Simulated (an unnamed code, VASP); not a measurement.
## One calculation of Na2Pd, two programs

Contents of INCAR:

```
SYSTEM = Na2Pd
PREC = Accurate ; ENCUT = 400
EDIFF = 1E-8 ; ISMEAR = -1
SIGMA = 0.05 ; LREAL = .False.
LASPH = .True. ; NELM = 120
ALGO = Normal ; ISIF = 2
LWAVE = .False. ; LCHARG = .False.
GGA = PE ; LEFG = .True.
NBANDS = 19 ; GGA_COMPAT = .False.
```

The input KPOINTS:

```
regular mesh
0
Gamma
  9 9 9
  0 0 0
```

The input POSCAR:

```
Na2Pd
1.0
    0.0000000000      3.4505867540      3.4505867540
    3.4505867540      0.0000000000      3.4505867540
    3.4505867540      3.4505867540      0.0000000000
Pd Na
1 2
Direct
    0.0000000000      0.0000000000      0.0000000000
    0.2500000000      0.2500000000      0.2500000000
    0.7500000000      0.7500000000      0.7500000000
```

Input for the unnamed code:

```yaml
crystal:
  lattice:
    - [0.0, 3.450586754, 3.450586754]
    - [3.450586754, 0.0, 3.450586754]
    - [3.450586754, 3.450586754, 0.0]
  atoms:
    - { symbol: Pd, position: [0.0, 0.0, 0.0] }
    - { symbol: Na, position: [0.25, 0.25, 0.25] }
    - { symbol: Na, position: [0.75, 0.75, 0.75] }
kpoints:
  mp_grid: { grid: [9, 9, 9] }
scf:
  occupations: { method: fermi_dirac, width: 0.05 }
hamiltonian:
  xc: pbe
  pseudopotentials: { kind: all_electron, datasets: crystal }
output:
  forces: true
  stress: true
  eigenvalues: true
  efg: { contact_densities: true }
```

Alike in both runs: task electric field gradients; functional PBE; k mesh 9 × 9 × 9; occupations fermi-dirac, width 0.05 eV; no spin polarisation.

|  | VASP | unnamed code |
| --- | --- | --- |
| version | VASP 6.6.1 | unnamed code |
| potentials or method | VASP PAW PBE potentials, release 64 (Pd, Na_pv), cutoff 400 eV | all-electron PAW with datasets made for the crystal, scalar-relativistic |

The unnamed code gave:

| Quantity | Value |
| --- | --- |
| pressure (GPa) | 0.0 |

Which values does VASP return?

Pressure (GPa): -0.2.

The unnamed code ran all-electron here, and VASP with PAW potentials.

How long it took:

- unnamed code: 7.1 s of wall time on 1 thread of an Intel Xeon Platinum 8488C (Sapphire Rapids), started by `dft run input.yaml --threads 1 --pin off --max-ram 3072MiB --backend cpu --events-out ev --progress --plain --runs-dir out`.

Each run was timed once on a shared host, so it is rough. A run may also have computed things that aren't shown. The unnamed code was a development build.
